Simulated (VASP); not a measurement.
# Cr (P6/mmm) in VASP: a series of runs

The runs below take Cr through single point, with BLYP.

All numbers are computed with VASP 6.6.1; they aren't measurements. Logs are shortened: lines on timing, memory, paths and dates and some standing lists are left out, and cuts for length are marked.

**1. The cell of the first run**

Symmetry: P6/mmm, No. 191, hexagonal system. Conventional cell: a = 4.111 Å, b = 4.111 Å, c = 2.210 Å, α = 90.00°, β = 90.00°, γ = 120.00°. Cr (site symmetry 6/mmm) has 14 Cr at 2.21 to 2.62 Å within 2.9 Å. Cr (site symmetry -6m2) has 11 Cr at 2.21 to 2.62 Å within 2.9 Å.

This isn't the form of Cr at room conditions, which is bcc.

**2. Single point, BLYP (10.79 Å³/atom)**

Contents of INCAR:

```
SYSTEM = Cr
AGGAC = 1.0
AGGAX = 1.0
ALDAC = 0.0
ALDAX = 1.0
ALGO = Normal
EDIFF = 1E-7
ENCUT = 520
GGA = B5
ISIF = 2
ISMEAR = -1
LASPH = .TRUE.
LCHARG = .FALSE.
LREAL = .FALSE.
LWAVE = .FALSE.
NBANDS = 25
NELM = 60
PREC = Accurate
SIGMA = 0.1
```

Contents of KPOINTS:

```
k-points
0
G
  10 10 15
  0 0 0
```

Contents of POSCAR:

```
Cr
1.0
    4.1114678927      0.0000000000      0.0000000000
   -2.0557339463      3.5606356419      0.0000000000
    0.0000000000      0.0000000000      2.2101855262
Cr
3
Direct
    1.0000000000      0.0000000000      0.0000000000
    0.3333333333      0.6666666667      0.5000000000
    0.6666666667      0.3333333333      0.5000000000
```

Potentials or basis: VASP PAW PBE potentials, release 64 (Cr_pv).

Launch:

```bash
$ cat potpaw_PBE.64/Cr_pv/POTCAR > POTCAR
$ mpirun -np 1 vasp_std > vasp.out
```

OUTCAR:

```text
SYSTEM = Cr
   EDIFF = 1E-7
   ENCUT = 520
   GGA = B5
   ISIF = 2
   ISMEAR = -1
   LASPH = .TRUE.
   LREAL = .FALSE.
   NELM = 60
   PREC = Accurate

 ion  position               nearest neighbor table
   1  0.000  0.000  0.000-   2 2.62   3 2.62   2 2.62   3 2.62   2 2.62   2 2.62   3 2.62   3 2.62
                             3 2.62   3 2.62   2 2.62   2 2.62
   2  0.333  0.667  0.500-   3 2.37   3 2.37   3 2.37   1 2.62   1 2.62   1 2.62   1 2.62   1 2.62
                             1 2.62
   3  0.667  0.333  0.500-   2 2.37   2 2.37   2 2.37   1 2.62   1 2.62   1 2.62   1 2.62   1 2.62
                             1 2.62

  LATTYP: Found a hexagonal cell.
 ALAT       =     4.1114678927
 C/A-ratio  =     0.5375660430

  Lattice vectors:

 A1 = (   4.1114678927,   0.0000000000,   0.0000000000)
 A2 = (  -2.0557339463,   3.5606356419,   0.0000000000)
 A3 = (   0.0000000000,   0.0000000000,   2.2101855262)

Analysis of symmetry for initial positions (statically):
=====================================================================
 Subroutine PRICEL returns:
 Original cell was already a primitive cell.

 Routine SETGRP: Setting up the symmetry group for a
 hexagonal supercell.

 Subroutine GETGRP returns: Found 24 space group operations
 (whereof 24 operations were pure point group operations)
 out of a pool of 24 trial point group operations.

The static configuration has the point symmetry D_6h.

Analysis of symmetry for dynamics (positions and initial velocities):
=====================================================================
 Subroutine PRICEL returns:
 Original cell was already a primitive cell.

 Routine SETGRP: Setting up the symmetry group for a
 hexagonal supercell.

 Subroutine GETGRP returns: Found 24 space group operations
 (whereof 24 operations were pure point group operations)
 out of a pool of 24 trial point group operations.

The dynamic configuration has the point symmetry D_6h.

 Subroutine INISYM returns: Found 24 space group operations
 (whereof 24 operations are pure point group operations),
 and found     1 'primitive' translations

----------------------------------------------------------------------------------------

                                     Primitive cell

  volume of cell :      32.3559

  direct lattice vectors                    reciprocal lattice vectors
     4.111467893  0.000000000  0.000000000     0.243222135  0.140424365  0.000000000
    -2.055733946  3.560635642  0.000000000     0.000000000  0.280848731  0.000000000
     0.000000000  0.000000000  2.210185526     0.000000000  0.000000000  0.452450705

  length of vectors
     4.111467893  4.111467893  2.210185526     0.280848731  0.280848731  0.452450705

  position of ions in fractional coordinates (direct lattice)
     0.000000000  0.000000000  0.000000000
     0.333333333  0.666666667  0.500000000
     0.666666667  0.333333333  0.500000000

  ion indices of the primitive-cell ions
   primitive index   ion index
                 1           1
                 2           2
                 3           3

----------------------------------------------------------------------------------------

 KPOINTS: k-points

Automatic generation of k-mesh.
 Grid dimensions read from file:
 generate k-points for:   10   10   15

 Generating k-lattice:

  Cartesian coordinates                     Fractional coordinates (reciprocal lattice)
     0.024322214  0.014042437  0.000000000     0.100000000  0.000000000  0.000000000
     0.000000000  0.028084873  0.000000000     0.000000000  0.100000000  0.000000000
     0.000000000  0.000000000  0.030163380     0.000000000  0.000000000  0.066666667

  Length of vectors
     0.028084873  0.028084873  0.030163380

  Shift w.r.t. Gamma in fractional coordinates (k-lattice)
     0.000000000  0.000000000  0.000000000

 Subroutine IBZKPT returns following result:
 ===========================================

 Found    112 irreducible k-points:

 Following reciprocal coordinates:
            Coordinates               Weight
  0.000000  0.000000  0.000000      1.000000
  0.100000 -0.000000  0.000000      6.000000
  0.200000 -0.000000  0.000000      6.000000
  0.300000 -0.000000  0.000000      6.000000
  0.400000 -0.000000  0.000000      6.000000
  0.500000 -0.000000  0.000000      3.000000
[... 16 lines left out ...]
  0.300000  0.100000  0.066667     24.000000
  0.400000  0.100000  0.066667     24.000000
 [... further k-points ...]
   k-points           NKPTS =    112   k-points in BZ     NKDIM =    112   number of bands    NBANDS=     25
   number of dos      NEDOS =    301   number of ions     NIONS =      3
   total plane-waves  NPLWV =  16384
   dimension x,y,z NGX =    32 NGY =   32 NGZ =   16
   dimension x,y,z NGXF=    64 NGYF=   64 NGZF=   32
   ions per type =               3
   NGX,Y,Z   is equivalent  to a cutoff of  12.94, 12.94, 12.03 a.u.
   NGXF,Y,Z  is equivalent  to a cutoff of  25.88, 25.88, 24.07 a.u.
 SYSTEM =  Cr
   PREC   = accura    normal or accurate (medium, high low for compatibility)
   ISTART =      0    job   : 0-new  1-cont  2-samecut
   ICHARG =      2    charge: 1-file 2-atom 10-const
   ISPIN  =      1    spin polarized calculation?
   LNONCOLLINEAR =      F non collinear calculations
   LSORBIT =      F    spin-orbit coupling
   LASPH  =      T    aspherical Exc in radial PAW
   ENCUT  =  520.0 eV  38.22 Ry    6.18 a.u.   7.64  7.64  4.11*2*pi/ulx,y,z
   NELM   =     60;   NELMIN=  2; NELMDL= -5     # of ELM steps
   EDIFF  = 0.1E-06   stopping-criterion for ELM
   LREAL  =      F    real-space projection
   EDIFFG = 0.1E-05   stopping-criterion for IOM
   NSW    =      0    number of steps for IOM
   IBRION =     -1    ionic relax: 0-MD 1-quasi-New 2-CG
   NFREE  =      0    steps in history (QN), initial steepest desc. (CG)
   ISIF   =      2    stress and relaxation
   ISYM   =      2    0-nonsym 1-usesym 2-fastsym
   POTIM  = 0.5000    time-step for ionic-motion
   TEBEG  =    0.0;   TEEND  =   0.0 temperature during run
   PSTRESS=    0.0 pullay stress
   NELECT =      36.0000    total number of electrons
   NUPDOWN=      -1.0000    fix difference up-down
   EMIN   =  10.00;   EMAX   =-10.00  energy-range for DOS
   EFERMI =   0.00;   METHOD = LEGACY
   ISMEAR =    -1;   SIGMA  =   0.10  broadening in eV -4-tet -1-fermi 0-gaus
   EFERMI_NEDOS =   21; number of points for ismear=-14 and -15
   IALGO  =     38    algorithm
   IMIX   =      4    mixing-type and parameters
     AMIX     =   0.40;   BMIX     =  1.00
     AMIX_MAG =   1.60;   BMIX_MAG =  1.00
  volume/ion in A,a.u.               =      10.79        72.78
  Fermi-wavevector in a.u.,A,eV,Ry     =   1.696386  3.205704 39.153819  2.877725
  Thomas-Fermi vector in A             =   2.777258
   LORBIT       =      0    0 simple, 1 ext, 2 COOP (PROOUT), +10 PAW based schemes
   GGA     = B5    functional components
   LHFCALC =     F    Hartree Fock is set to
   AEXX    =    0.0000 exact exchange contribution
   IVDW    =     0    specifies the selected vdW correction
   LEPSILON=     F    determine dielectric tensor
   LRPA    =     F    only Hartree local field effects (RPA)
 non-spin polarized calculation
  energy-cutoff  :      520.00
  volume of cell :       32.36
 maximum number of plane-waves:       890
 NGX is ok and might be reduce to    32
   NGX = 15   NGY = 15   NGZ =  9

 number of electron      36.0000000 magnetization

 Free energy of the ion-electron system (eV)
  ---------------------------------------------------
  ext. energy  EPLUGINS =         0.00000000
  ---------------------------------------------------
  free energy    TOTEN  =       -23.67994653 eV

  energy without entropy =      -23.53476225  energy(sigma->0) =      -23.60735439

 E-fermi :  12.4013     XC(G=0): -13.4547

 val. band max:       12.3983393741   @ k =   0.1000   0.1000   0.4667
 cond. band min:      12.4042246284   @ k =   0.2000   0.2000   0.2667
 fundamental gap:      0.0058852543
 Fermi energy:        12.4012946198

 k-point     1 :       0.0000    0.0000    0.0000
  band No.  band energies     occupation
      1     -30.6846      2.00000
      2     -30.6846      2.00000
      3     -30.6427      2.00000
      4     -30.6427      2.00000
      5     -29.9381      2.00000
      6     -29.9381      2.00000
[... 17 lines left out ...]
     24      15.3811      0.00000
     25      15.3811      0.00000

 k-point     2 :       0.1000   -0.0000    0.0000
  band No.  band energies     occupation
      1     -30.7638      2.00000
      2     -30.7483      2.00000
      3     -30.5577      2.00000
      4     -30.5481      2.00000
      5     -29.9702      2.00000
      6     -29.9433      2.00000
[... 17 lines left out ...]
     24      15.2997      0.00000
     25      15.3668      0.00000

 k-point     3 :       0.2000   -0.0000    0.0000
  band No.  band energies     occupation
      1     -30.8479      2.00000
      2     -30.7816      2.00000
      3     -30.4570      2.00000
      4     -30.4302      2.00000
      5     -30.0577      2.00000
      6     -29.9585      2.00000
[... 17 lines left out ...]
     24      15.0759      0.00000
     25      15.3233      0.00000

 k-point     4 :       0.3000   -0.0000    0.0000
  band No.  band energies     occupation
      1     -30.9133      2.00000
      2     -30.7592      2.00000
      3     -30.3664      2.00000
      4     -30.3529      2.00000
      5     -30.1610      2.00000
      6     -29.9820      2.00000
[... 17 lines left out ...]
     24      14.7826      0.00000
     25      15.2493      0.00000

 k-point     5 :       0.4000   -0.0000    0.0000
  band No.  band energies     occupation
      1     -30.9547      2.00000
      2     -30.6818      2.00000
      3     -30.4198      2.00000
      4     -30.2981      2.00000
      5     -30.1743      2.00000
      6     -30.0074      2.00000
[... 17 lines left out ...]
     24      14.8948      0.00000
     25      15.1007      0.00000

 k-point     6 :       0.5000   -0.0000    0.0000
  band No.  band energies     occupation
      1     -30.9689      2.00000
      2     -30.5754      2.00000
      3     -30.5430      2.00000
      4     -30.2709      2.00000
      5     -30.1585      2.00000
      6     -30.0199      2.00000
[... 17 lines left out ...]
     24      14.9456      0.00000
     25      14.9578      0.00000
[... 393 lines left out ...]
 k-point    21 :       0.1000    0.1000    0.0667
  band No.  band energies     occupation
      1     -30.7973      2.00000
      2     -30.7827      2.00000
      3     -30.4681      2.00000
      4     -30.4581      2.00000
      5     -30.0291      2.00000
      6     -29.9490      2.00000
[... 17 lines left out ...]
     24      14.9988      0.00000
     25      15.2057      0.00000

 k-point    22 :       0.2000    0.1000    0.0667
  band No.  band energies     occupation
      1     -30.8551      2.00000
      2     -30.7884      2.00000
      3     -30.3918      2.00000
      4     -30.3584      2.00000
      5     -30.1285      2.00000
      6     -29.9653      2.00000
[... 17 lines left out ...]
     24      14.7114      0.00000
     25      15.1410      0.00000

 k-point    23 :       0.3000    0.1000    0.0667
  band No.  band energies     occupation
      1     -30.9023      2.00000
      2     -30.7378      2.00000
      3     -30.3881      2.00000
      4     -30.2919      2.00000
      5     -30.1838      2.00000
      6     -29.9858      2.00000
[... 17 lines left out ...]
     24      14.7643      0.00000
     25      15.0387      0.00000

 k-point    24 :       0.4000    0.1000    0.0667
  band No.  band energies     occupation
      1     -30.9275      2.00000
      2     -30.6385      2.00000
      3     -30.5067      2.00000
      4     -30.2532      2.00000
      5     -30.1626      2.00000
      6     -30.0022      2.00000
[... 17 lines left out ...]
     24      14.9087      0.00000
     25      14.9876      0.00000

 [... further k-points ...]
[... 5 lines left out ...]
  --------------------------------------------------------------------------------------
  -------------------------------------------------------------------------------------
  Total        6.9896657      6.9896657      7.8838269      0.0000000      0.0000000      0.0000000
  in kB      346.1097376    346.1097376    390.3862338      0.0000000      0.0000000      0.0000000
  external PRESSURE =     360.8685697 kB  Pullay stress =       0.0000000 kB

 VOLUME and BASIS-vectors are now :
 -----------------------------------------------------------------------------
  energy-cutoff  :      520.00
  volume of cell :       32.36
      direct lattice vectors                 reciprocal lattice vectors
     4.111467893  0.000000000  0.000000000     0.243222135  0.140424365  0.000000000
    -2.055733946  3.560635642  0.000000000     0.000000000  0.280848731  0.000000000
     0.000000000  0.000000000  2.210185526     0.000000000  0.000000000  0.452450705

 POSITION                                       TOTAL-FORCE (eV/Angst)
 -----------------------------------------------------------------------------------
      0.00000      0.00000      0.00000         0.000000      0.000000      0.000000
     -0.00000      2.37376      1.10509         0.000000      0.000000      0.000000
      2.05573      1.18688      1.10509        -0.000000      0.000000     -0.000000
 -----------------------------------------------------------------------------------
    total drift:                               -0.000000      0.000000      0.000000

  FREE ENERGIE OF THE ION-ELECTRON SYSTEM (eV)
  ---------------------------------------------------
  free  energy   TOTEN  =       -23.6799465343 eV

  energy  without entropy=      -23.5347622511  energy(sigma->0) =      -23.60735439
```

Wall time 61 s (1 thread of Intel Xeon 6975P-C (Granite Rapids), shared host); peak memory 0.19 GiB.

Results:

- Free energy: -23.6799 eV
- Pressure: 36.1 GPa
- Band gap on the k mesh: zero (bands 18 and 19 overlap by 1.31 eV)

Caveat: the cell stands under pressure; the PAW data sets were made with another functional, which shifts forces and pressure a little; the run has no spin polarisation. Spin polarisation is off, so any magnetic state and its effect on volume and gap are missing.

**3. Single point, BLYP (11.28 Å³/atom)**

This run uses another cell than the first one, of 11.28 Å³/atom.

Contents of INCAR:

```
SYSTEM = Cr
PREC = Accurate ; ENCUT = 520
EDIFF = 1E-7 ; ISMEAR = -1
SIGMA = 0.1 ; LREAL = .False.
LASPH = .True. ; NELM = 60
ALGO = Normal ; ISIF = 2
LWAVE = .False. ; LCHARG = .False.
GGA = B5 ; ALDAX = 1.0
AGGAX = 1.0 ; AGGAC = 1.0
ALDAC = 0.0 ; NBANDS = 25
```

Contents of KPOINTS:

```
Automatic mesh
0
Gamma
  10 10 15
  0 0 0
```

Contents of POSCAR:

```
Cr
1.0
    4.1728421335      0.0000000000      0.0000000000
   -2.0864210668      3.6137872936      0.0000000000
    0.0000000000      0.0000000000      2.2431782340
Cr
3
Direct
    1.0000000000      0.0000000000      0.0000000000
    0.3333333333      0.6666666667      0.5000000000
    0.6666666667      0.3333333333      0.5000000000
```

Potentials or basis: VASP PAW PBE potentials, release 64 (Cr_pv).

Launch:

```bash
$ cat potpaw_PBE.64/Cr_pv/POTCAR > POTCAR
$ mpirun -np 1 vasp_std > vasp.out
```

It took 66 s on 1 thread of Intel Xeon 6975P-C (Granite Rapids), shared host; peak memory 0.18 GiB.

The run converged. Its results:

```
Free energy            : -23.9423 eV
Pressure               : 21.4 GPa
Band gap on the k mesh : zero (bands 18 and 19 overlap by 1.16 eV)
```

Stress tensor (GPa, compression positive):
```
20.40  0.00  0.00
 0.00 20.40  0.00
 0.00  0.00 23.42
```

Levels at points of the mesh, in eV from the Fermi level:
| k point | band 14 | band 15 | band 16 | band 17 | band 18 | band 19 | band 20 | band 21 | band 22 | band 23 |
| --- | --- | --- | --- | --- | --- | --- | --- | --- | --- | --- |
| (0.00, 0.00, 0.00) | -2.17 | -2.10 | -2.10 | -2.04 | -0.41 | -0.41 | 1.41 | 1.41 | 1.48 | 1.48 |
| (0.50, 0.00, 0.00) | -2.62 | -2.11 | -1.97 | -1.76 | 0.75 | 0.83 | 1.40 | 1.55 | 1.63 | 1.83 |

Caveat: the cell stands under pressure; the PAW data sets were made with another functional, which shifts forces and pressure a little; the run has no spin polarisation. Spin polarisation is off, so any magnetic state and its effect on volume and gap are missing.

**4. Single point, BLYP (11.77 Å³/atom)**

This run uses another cell than the first one, of 11.77 Å³/atom.

Contents of INCAR:

```
AGGAC = 1.0
AGGAX = 1.0
ALDAC = 0.0
ALDAX = 1.0
ALGO = Normal
EDIFF = 1E-6
ENCUT = 520
GGA = B5
ISIF = 2
ISMEAR = -1
LASPH = True
LCHARG = False
LREAL = False
LWAVE = False
NBANDS = 25
NELM = 80
PREC = Accurate
SIGMA = 0.1
```

Contents of KPOINTS:

```
k-points
0
Gamma
  10 10 15
```

Contents of POSCAR:

```
Cr
1.0
    4.2324622190      0.0000000000      0.0000000000
   -2.1162311095      3.6654198022      0.0000000000
    0.0000000000      0.0000000000      2.2752279674
Cr
3
Direct
    1.0000000000      0.0000000000      0.0000000000
    0.3333333333      0.6666666667      0.5000000000
    0.6666666667      0.3333333333      0.5000000000
```

Launch:

```bash
$ cat potpaw_PBE.64/Cr_pv/POTCAR > POTCAR
$ mpirun -np 1 vasp_std > vasp.out
```

Wall time 58 s (1 thread of Intel Xeon 6975P-C (Granite Rapids), shared host); peak memory 0.18 GiB.

Results (log left out):

```
Free energy            : -24.0833 eV
Pressure               : 9.6 GPa
Band gap on the k mesh : zero (bands 18 and 19 overlap by 1.04 eV)
```

Stress tensor (GPa, compression positive):
```
 9.01  0.00  0.00
 0.00  9.01  0.00
 0.00  0.00 10.88
```

Levels at points of the mesh, in eV from the Fermi level:
```
           k point  band 15  band 16  band 17  band 18  band 19  band 20  band 21  band 22
(0.00, 0.00, 0.00)    -2.01    -2.01    -1.93    -0.38    -0.38     1.35     1.35     1.41
(0.50, 0.00, 0.00)    -1.98    -1.87    -1.64     0.66     0.80     1.31     1.48     1.55
```

Caveat: the cell stands under pressure; the PAW data sets were made with another functional, which shifts forces and pressure a little; the run has no spin polarisation. Spin polarisation is off, so any magnetic state and its effect on volume and gap are missing.

[end of part 1 of 2]
